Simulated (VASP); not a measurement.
# V2Te6Mo (P-3m1) in VASP: single point with PBE

Aim: the single point of V2Te6Mo with PBE.

Everything below comes from runs of VASP 6.6.1. Logs are shortened: lines on timing, memory, paths and dates and some standing lists are left out, and cuts for length are marked.

### 1 The cell of the first run

It takes space group P-3m1 (No. 164, trigonal). Conventional cell: a = 3.576 Å, b = 3.576 Å, c = 22.547 Å, α = 90.00°, β = 90.00°, γ = 120.00°. Within 3.6 Å of V (site symmetry 3m) lie 6 Te at 2.70 Å and 6 V at 3.58 Å. Within 3.6 Å of Te (site symmetry 3m) lie 3 Mo at 2.76 Å and 6 Te at 3.58 Å. Te (site symmetry 3m) has 3 V at 2.70 Å and 6 Te at 3.58 Å within 3.6 Å. Te (site symmetry 3m) has 3 V at 2.70 Å and 6 Te at 3.58 Å within 3.6 Å. Within 3.6 Å of Mo (site symmetry -3m) lie 6 Te at 2.76 Å and 6 Mo at 3.58 Å.

### 2 Single point, PBE, collinear spin, ferromagnetic start

INCAR

```
SYSTEM = V2Te6Mo
ALGO = Normal ; EDIFF = 1E-6
ENCUT = 520 ; GGA = PE
ISIF = 2 ; ISMEAR = 0
ISPIN = 2 ; LASPH = .TRUE.
LCHARG = .TRUE. ; LELF = .TRUE.
LMAXMIX = 4 ; LORBIT = 11
LREAL = .FALSE. ; LVHAR = .TRUE.
LWAVE = .FALSE. ; MAGMOM = 0.94 0.94 0 0 0 0 0 0 0
NBANDS = 52 ; NELM = 150
PREC = Accurate ; SIGMA = 0.1
```

KPOINTS

```
k-points
0
G
  6 6 1
  0 0 0
```

POSCAR

```
V2Te6Mo
1.0
    3.5759962000      0.0000000000      0.0000000000
   -1.7879981000      3.0969036000      0.0000000000
    0.0000000000      0.0000000000     22.5474386000
V Te Mo
2 6 1
Direct
    0.0000000000      0.0000000000      0.6647780000
    0.0000000000      0.0000000000      0.3352220000
    0.6666667000      0.3333333000      0.9189450000
    0.6666667000      0.3333333000      0.2579680000
    0.6666667000      0.3333333000      0.5875480000
    0.3333333000      0.6666667000      0.7420320000
    0.3333333000      0.6666667000      0.0810550000
    0.3333333000      0.6666667000      0.4124520000
    0.0000000000      0.0000000000      0.0000000000
```

Potentials or basis: VASP PAW PBE potentials, release 64 (V_sv, Te, Mo_sv).

Started as:

```
cat potpaw_PBE.64/V_sv/POTCAR potpaw_PBE.64/Te/POTCAR potpaw_PBE.64/Mo_sv/POTCAR > POTCAR
mpirun -np 1 vasp_std > vasp.out
```

OUTCAR:

```text
SYSTEM = V2Te6Mo
   EDIFF = 1E-6
   ENCUT = 520
   GGA = PE
   ISIF = 2
   ISMEAR = 0
   ISPIN = 2
   LASPH = .TRUE.
   LORBIT = 11
   LREAL = .FALSE.
   NELM = 150
   PREC = Accurate

 ion  position               nearest neighbor table
   1  0.000  0.000  0.665-   5 2.70   5 2.70   5 2.70   6 2.70   6 2.70   6 2.70
   2  0.000  0.000  0.335-   8 2.70   8 2.70   8 2.70   4 2.70   4 2.70   4 2.70
   3  0.667  0.333  0.919-   9 2.76   9 2.76   9 2.76
   4  0.667  0.333  0.258-   2 2.70   2 2.70   2 2.70
   5  0.667  0.333  0.588-   1 2.70   1 2.70   1 2.70
   6  0.333  0.667  0.742-   1 2.70   1 2.70   1 2.70
   7  0.333  0.667  0.081-   9 2.76   9 2.76   9 2.76
   8  0.333  0.667  0.412-   2 2.70   2 2.70   2 2.70
   9  0.000  0.000  0.000-   3 2.76   7 2.76   3 2.76   7 2.76   3 2.76   7 2.76

  LATTYP: Found a hexagonal cell.
 ALAT       =     3.5759962000
 C/A-ratio  =     6.3052188366

  Lattice vectors:

 A1 = (   3.5759962000,   0.0000000000,   0.0000000000)
 A2 = (  -1.7879981000,   3.0969036000,   0.0000000000)
 A3 = (   0.0000000000,   0.0000000000,  22.5474386000)

Analysis of symmetry for initial positions (statically):
=====================================================================
 Subroutine PRICEL returns:
 Original cell was already a primitive cell.

 Routine SETGRP: Setting up the symmetry group for a
 hexagonal supercell.

 Subroutine GETGRP returns: Found 12 space group operations
 (whereof 12 operations were pure point group operations)
 out of a pool of 24 trial point group operations.

The static configuration has the point symmetry D_3d.

Analysis of symmetry for dynamics (positions and initial velocities):
=====================================================================
 Subroutine PRICEL returns:
 Original cell was already a primitive cell.

 Routine SETGRP: Setting up the symmetry group for a
 hexagonal supercell.

 Subroutine GETGRP returns: Found 12 space group operations
 (whereof 12 operations were pure point group operations)
 out of a pool of 24 trial point group operations.

The dynamic configuration has the point symmetry D_3d.

Analysis of structural, dynamic, and magnetic symmetry:
=====================================================================
 Subroutine PRICEL returns:
 Original cell was already a primitive cell.

 Routine SETGRP: Setting up the symmetry group for a
 hexagonal supercell.

 Subroutine GETGRP returns: Found 12 space group operations
 (whereof 12 operations were pure point group operations)
 out of a pool of 24 trial point group operations.

The overall configuration has the point symmetry D_3d.

 Subroutine INISYM returns: Found 12 space group operations
 (whereof 12 operations are pure point group operations),
 and found     1 'primitive' translations

----------------------------------------------------------------------------------------

                                     Primitive cell

  volume of cell :     249.7020

  direct lattice vectors                    reciprocal lattice vectors
     3.575996200  0.000000000  0.000000000     0.279642355  0.161451587  0.000000000
    -1.787998100  3.096903600  0.000000000     0.000000000  0.322903173  0.000000000
     0.000000000  0.000000000 22.547438600     0.000000000  0.000000000  0.044350936

  length of vectors
     3.575996200  3.575996241 22.547438600     0.322903177  0.322903173  0.044350936

  position of ions in fractional coordinates (direct lattice)
     0.000000000  0.000000000  0.664778000
     0.000000000  0.000000000  0.335222000
     0.666666700  0.333333300  0.918945000
     0.666666700  0.333333300  0.257968000
     0.666666700  0.333333300  0.587548000
     0.333333300  0.666666700  0.742032000
     0.333333300  0.666666700  0.081055000
     0.333333300  0.666666700  0.412452000
     0.000000000  0.000000000  0.000000000

  ion indices of the primitive-cell ions
   primitive index   ion index
                 1           1
                 2           2
                 3           3
                 4           4
                 5           5
                 6           6
                 7           7
                 8           8
                 9           9

----------------------------------------------------------------------------------------

 KPOINTS: k-points

Automatic generation of k-mesh.
 Grid dimensions read from file:
 generate k-points for:    6    6    1

 Generating k-lattice:

  Cartesian coordinates                     Fractional coordinates (reciprocal lattice)
     0.046607059  0.026908598  0.000000000     0.166666667  0.000000000  0.000000000
     0.000000000  0.053817196  0.000000000     0.000000000  0.166666667  0.000000000
     0.000000000  0.000000000  0.044350936     0.000000000  0.000000000  1.000000000

  Length of vectors
     0.053817196  0.053817196  0.044350936

  Shift w.r.t. Gamma in fractional coordinates (k-lattice)
     0.000000000  0.000000000  0.000000000

 Subroutine IBZKPT returns following result:
 ===========================================

 Found      7 irreducible k-points:

 Following reciprocal coordinates:
            Coordinates               Weight
  0.000000  0.000000  0.000000      1.000000
  0.166667 -0.000000  0.000000      6.000000
  0.333333 -0.000000  0.000000      6.000000
  0.500000 -0.000000  0.000000      3.000000
  0.166667  0.166667  0.000000      6.000000
  0.333333  0.166667  0.000000     12.000000
  0.333333  0.333333  0.000000      2.000000
   k-points           NKPTS =      7   k-points in BZ     NKDIM =      7   number of bands    NBANDS=     52
   number of dos      NEDOS =    301   number of ions     NIONS =      9
   total plane-waves  NPLWV = 131712
   dimension x,y,z NGX =    28 NGY =   28 NGZ =  168
   dimension x,y,z NGXF=    56 NGYF=   56 NGZF=  336
   ions per type =               2   6   1
   NGX,Y,Z   is equivalent  to a cutoff of  13.02, 13.02, 12.39 a.u.
   NGXF,Y,Z  is equivalent  to a cutoff of  26.03, 26.03, 24.77 a.u.
 SYSTEM =  V2Te6Mo
   PREC   = accura    normal or accurate (medium, high low for compatibility)
   ISTART =      0    job   : 0-new  1-cont  2-samecut
   ICHARG =      2    charge: 1-file 2-atom 10-const
   ISPIN  =      2    spin polarized calculation?
   LNONCOLLINEAR =      F non collinear calculations
   LSORBIT =      F    spin-orbit coupling
   LASPH  =      T    aspherical Exc in radial PAW
   ENCUT  =  520.0 eV  38.22 Ry    6.18 a.u.   6.65  6.65 41.92*2*pi/ulx,y,z
   NELM   =    150;   NELMIN=  2; NELMDL= -5     # of ELM steps
   EDIFF  = 0.1E-05   stopping-criterion for ELM
   LREAL  =      F    real-space projection
   EDIFFG = 0.1E-04   stopping-criterion for IOM
   NSW    =      0    number of steps for IOM
   IBRION =     -1    ionic relax: 0-MD 1-quasi-New 2-CG
   NFREE  =      0    steps in history (QN), initial steepest desc. (CG)
   ISIF   =      2    stress and relaxation
   ISYM   =      2    0-nonsym 1-usesym 2-fastsym
   POTIM  = 0.5000    time-step for ionic-motion
   TEBEG  =    0.0;   TEEND  =   0.0 temperature during run
   PSTRESS=    0.0 pullay stress
   NELECT =      76.0000    total number of electrons
   NUPDOWN=      -1.0000    fix difference up-down
   EMIN   =  10.00;   EMAX   =-10.00  energy-range for DOS
   EFERMI =   0.00;   METHOD = LEGACY
   ISMEAR =     0;   SIGMA  =   0.10  broadening in eV -4-tet -1-fermi 0-gaus
   EFERMI_NEDOS =   21; number of points for ismear=-14 and -15
   IALGO  =     38    algorithm
   IMIX   =      4    mixing-type and parameters
     AMIX     =   0.40;   BMIX     =  1.00
     AMIX_MAG =   1.60;   BMIX_MAG =  1.00
  volume/ion in A,a.u.               =      27.74       187.23
  Fermi-wavevector in a.u.,A,eV,Ry     =   1.101215  2.080994 16.499432  1.212674
  Thomas-Fermi vector in A             =   2.237638
   LORBIT       =     11    0 simple, 1 ext, 2 COOP (PROOUT), +10 PAW based schemes
   GGA     = PE    functional components
   LHFCALC =     F    Hartree Fock is set to
   AEXX    =    0.0000 exact exchange contribution
   IVDW    =     0    specifies the selected vdW correction
   LEPSILON=     F    determine dielectric tensor
   LRPA    =     F    only Hartree local field effects (RPA)
 spin polarized calculation
 Gauss-broadening in eV      SIGMA  =   0.10
  energy-cutoff  :      520.00
  volume of cell :      249.70
 maximum number of plane-waves:      6791
 NGX is ok and might be reduce to    28
   NGX = 13   NGY = 13   NGZ = 83

 number of electron      76.0000002 magnetization       1.2686268

 Free energy of the ion-electron system (eV)
  ---------------------------------------------------
  ext. energy  EPLUGINS =         0.00000000
  ---------------------------------------------------
  free energy    TOTEN  =       -49.94570625 eV

  energy without entropy =      -49.92230373  energy(sigma->0) =      -49.93400499

 E-fermi :   6.6483     XC(G=0):  -9.6060

 val. band max:        6.5803430390   @ k =   0.3333   0.1667   0.0000
 cond. band min:       6.6487799698   @ k =   0.3333   0.1667   0.0000
 fundamental gap:      0.0684369308
 Fermi energy:         6.6482758862

 spin component 1

 k-point     1 :       0.0000    0.0000    0.0000
  band No.  band energies     occupation
      1     -58.1903      1.00000
      2     -58.1903      1.00000
      3     -54.9036      1.00000
      4     -32.0510      1.00000
      5     -32.0510      1.00000
      6     -32.0510      1.00000
[... 42 lines left out ...]
     49       9.9992      0.00000
     50      10.0329      0.00000
[... 316 lines left out ...]
     49       8.6396      0.00000
     50       8.8517      0.00000
 Fermi energy:         6.6482758862

 spin component 2

 k-point     1 :       0.0000    0.0000    0.0000
  band No.  band energies     occupation
      1     -57.5099      1.00000
      2     -57.5099      1.00000
      3     -54.8886      1.00000
      4     -31.3947      1.00000
      5     -31.3947      1.00000
      6     -31.3947      1.00000
[... 42 lines left out ...]
     49      10.0977      0.00000
     50      10.1366      0.00000
[... 316 lines left out ...]
     49       8.9032      0.00000
     50       8.9291      0.00000
 [bands above 50 left out]

------------------------ aborting loop because EDIFF is reached ----------------------------------------

  FORCE on cell =-STRESS in cart. coord.  units (eV):
  Direction    XX          YY          ZZ          XY          YZ          ZX
  --------------------------------------------------------------------------------------
  -------------------------------------------------------------------------------------
  Total       -0.4526133     -0.4526133     -0.0839010      0.0000000      0.0000000      0.0000000
  in kB       -2.9041291     -2.9041292     -0.5383387      0.0000000      0.0000000      0.0000000
  external PRESSURE =      -2.1155323 kB  Pullay stress =       0.0000000 kB

 VOLUME and BASIS-vectors are now :
 -----------------------------------------------------------------------------
  energy-cutoff  :      520.00
  volume of cell :      249.70
      direct lattice vectors                 reciprocal lattice vectors
     3.575996200  0.000000000  0.000000000     0.279642355  0.161451587  0.000000000
    -1.787998100  3.096903600  0.000000000     0.000000000  0.322903173  0.000000000
     0.000000000  0.000000000 22.547438600     0.000000000  0.000000000  0.044350936

 POSITION                                       TOTAL-FORCE (eV/Angst)
 -----------------------------------------------------------------------------------
      0.00000      0.00000     14.98904        -0.000000     -0.000000      0.010725
      0.00000      0.00000      7.55840        -0.000000      0.000000     -0.010725
      1.78800      1.03230     20.71986        -0.000000      0.000000     -0.049183
      1.78800      1.03230      5.81652        -0.000000      0.000000      0.038070
      1.78800      1.03230     13.24770         0.000000      0.000000      0.028159
     -0.00000      2.06460     16.73092        -0.000000      0.000000     -0.038070
     -0.00000      2.06460      1.82758        -0.000000     -0.000000      0.049183
     -0.00000      2.06460      9.29974         0.000000     -0.000000     -0.028159
      0.00000      0.00000      0.00000        -0.000000      0.000000      0.000000
 -----------------------------------------------------------------------------------
    total drift:                                0.000000     -0.000000      0.000000

  FREE ENERGIE OF THE ION-ELECTRON SYSTEM (eV)
  ---------------------------------------------------
  free  energy   TOTEN  =       -49.9457062547 eV

  energy  without entropy=      -49.9223037256  energy(sigma->0) =      -49.93400499

 total charge

# of ion       s       p       d       tot
------------------------------------------
    1        2.220   6.170   3.041  11.431
    2        2.220   6.170   3.041  11.431
    3        1.390   1.941   0.058   3.388
    4        1.387   1.974   0.048   3.409
    5        1.389   1.969   0.048   3.406
    6        1.387   1.974   0.048   3.409
    7        1.390   1.941   0.058   3.388
    8        1.389   1.969   0.048   3.406
    9        2.250   6.136   3.911  12.297
--------------------------------------------------
tot         15.021  30.244  10.300  55.564

 magnetization (x)

# of ion       s       p       d       tot
------------------------------------------
    1        0.008   0.004   0.670   0.683
    2        0.008   0.004   0.670   0.683
    3        0.000   0.000   0.000   0.001
    4       -0.002  -0.051   0.002  -0.051
    5       -0.002  -0.050   0.002  -0.050
    6       -0.002  -0.051   0.002  -0.051
    7        0.000   0.000   0.000   0.001
    8       -0.002  -0.050   0.002  -0.050
    9        0.000   0.000   0.022   0.023
--------------------------------------------------
tot          0.009  -0.194   1.372   1.187
```

It took 4.5 min on 1 thread of AMD EPYC 7R13 (Zen 3), shared host; peak memory 0.5 GiB.

What came out:

```yaml
Free_energy: -49.9457 eV
Pressure: -0.2 GPa
Largest_force: 0.049 eV/Å
Net_moment: 1.27 μB per cell
Site_moments: V +0.68; Te +0.00, -0.05 (each value once); Mo +0.02 μB
Valence_electrons_inside_the_program's_atomic_spheres: V 11.43; Te 3.39, 3.41 (each value once); Mo 12.30
```

Forces on the atoms (eV/Å):
```
V    0.000  0.000  0.011
V    0.000  0.000 -0.011
Te   0.000  0.000 -0.049
Te   0.000  0.000  0.038
Te   0.000  0.000  0.028
Te   0.000  0.000 -0.038
Te   0.000  0.000  0.049
Te   0.000  0.000 -0.028
Mo   0.000  0.000  0.000
```

Stress tensor (GPa, compression positive):
```
-0.29  0.00  0.00
 0.00 -0.29  0.00
 0.00  0.00 -0.05
```

Levels at points of the mesh, in eV from the Fermi level:
Spin up:
| k point | band 36 | band 37 | band 38 | band 39 | band 40 | band 41 | band 42 | band 43 |
| --- | --- | --- | --- | --- | --- | --- | --- | --- |
| (0.00, 0.00, 0.00) | -0.37 | -0.37 | -0.37 | -0.22 | 1.00 | 1.00 | 1.61 | 1.61 |
| (0.50, 0.00, 0.00) | -0.93 | -0.87 | -0.57 | -0.52 | 0.33 | 0.36 | 0.36 | 0.69 |
Spin down:
| k point | band 35 | band 36 | band 37 | band 38 | band 39 | band 40 |
| --- | --- | --- | --- | --- | --- | --- |
| (0.00, 0.00, 0.00) | 0.29 | 0.29 | 0.29 | 0.29 | 0.43 | 1.00 |
| (0.50, 0.00, 0.00) | -0.93 | -0.60 | -0.54 | -0.42 | -0.33 | 0.36 |

Caveat: spin-orbit coupling is left out, which moves the levels of the heavy elements; this functional lacks dispersion, which binds the layers, so the pressure and a relaxed spacing across them are unreliable.
